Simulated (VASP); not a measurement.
Input of a VASP 6.6.1 run:

File INCAR:

```
SYSTEM = Si
  PREC = Accurate
  ENCUT = 400
  EDIFF = 1E-6
  ISMEAR = -1
  SIGMA = 0.03
  LREAL = .False.
  LASPH = .True.
  NELM = 120
  ALGO = Normal
  ISIF = 2
  LWAVE = .False.
  LCHARG = .False.
  LDIPOL = .True.
  IDIPOL = 3
  DIPOL = 0.5 0.5 0.500
  GGA = PE
  NBANDS = 11
  GGA_COMPAT = .False.
  NELMDL = -8
```

KPOINTS

```
Automatic mesh
0
Gamma
  9 9 1
  0 0 0
```

The input POSCAR:

```
Si
1.0
    4.1354006215      0.0000000000      0.0000000000
   -2.0677003108      3.5813619930      0.0000000000
    0.0000000000      0.0000000000     16.0000000000
Si
2
Direct
    0.3333333333      0.6666666667      0.5000000000
    0.6666666667      0.3333333333      0.5000000000
```

Potentials or basis: VASP PAW PBE potentials, release 64 (Si).

Launch:

```bash
$ cat potpaw_PBE.64/Si/POTCAR > POTCAR
$ mpirun -np 1 vasp_std > vasp.out
```

(1) Predict the band gap on the k mesh.

Results:

(1) zero (bands 4 and 5 overlap by 0.30 eV).

Caveat: the cell differs from its parent crystal (plane stretched by 1.06).

Time and hardware: the PBE single point behind this (2 atoms in its input) took 30 s of wall time on one MPI rank of Intel Xeon 8481C. The host was shared with other jobs, which can slow a run.
